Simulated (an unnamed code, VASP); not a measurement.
**Two plane-wave programs on Al2Cu**

The input INCAR:

```
SYSTEM = Al2Cu
  PREC = Accurate
  ENCUT = 520
  EDIFF = 1E-6
  ISMEAR = 0
  SIGMA = 0.15
  LREAL = .False.
  LASPH = .True.
  NELM = 100
  ALGO = Normal
  ISIF = 2
  LWAVE = .False.
  LCHARG = .False.
  NBANDS = 16
```

The input KPOINTS:

```
Automatic mesh
0
Gamma
  10 10 14
  0 0 0
```

Contents of POSCAR:

```
Al2Cu
1.0
    3.7593000000      0.0000000000      0.0000000000
    0.0000000000      3.7593000000      0.0000000000
    0.0000000000      0.0000000000      2.8213781230
Al Cu
2 1
Direct
    0.5000000000      0.0000000000      0.5000000000
    0.0000000000      0.5000000000      0.5000000000
    0.0000000000      0.0000000000      0.0000000000
```

Input for the unnamed code:

```yaml
crystal:
  lattice:
    - [3.7593, 0.0, 0.0]
    - [0.0, 3.7593, 0.0]
    - [0.0, 0.0, 2.821378123]
  atoms:
    - { symbol: Al, position: [0.5, 0.0, 0.5] }
    - { symbol: Al, position: [0.0, 0.5, 0.5] }
    - { symbol: Cu, position: [0.0, 0.0, 0.0] }
basis:
  ecutwfc: 520.0
kpoints:
  mp_grid: { grid: [10, 10, 14] }
hamiltonian:
  xc: lda
  pseudopotentials: { kind: paw, paw: { folder: soft_1 } }
scf:
  occupations: { method: gaussian, width: 0.15 }
output:
  forces: true
  stress: true
  eigenvalues: true
```

Alike in both runs: task single point; functional LDA; k mesh 10 × 10 × 14; occupations gaussian, width 0.15 eV; no spin polarisation.

|  | VASP | unnamed code |
| --- | --- | --- |
| version | VASP 6.6.1 | unnamed code |
| potentials or method | VASP PAW LDA potentials, release 64 (Al, Cu), cutoff 520 eV | scalar-relativistic, plane waves, PAW |
| valence electrons in the cell | 17 | 25 |

```tsv
	VASP	unnamed code	unnamed code less VASP
gap on the k mesh at the Fermi level (eV)	none	none	-
pressure (GPa)	21.8	21.5	-0.28
traceless stress, the component that is largest in VASP (GPa)	-7.71	-7.73	-0.016
```

LDA's correlation is that of Perdew and Zunger in VASP and of Perdew and Wang (1992) in the unnamed code. A gap of «none» marks a metal or a gap that the smearing closes. VASP's potentials hold 17 valence electrons a cell and the unnamed code's 25, so a difference there can come from the potentials and not from the codes.

Run times:

- unnamed code: 9.2 s of wall time on 2 threads of an Arm Neoverse N1, started by `dft run input.yaml --threads 2 --pin off --max-ram 4096MiB --backend cpu --events-out ev --progress --plain --runs-dir out`.

Each time is that of a single run on a shared host, so it is rough. A run may also have computed things that aren't shown. The unnamed code was a development build.
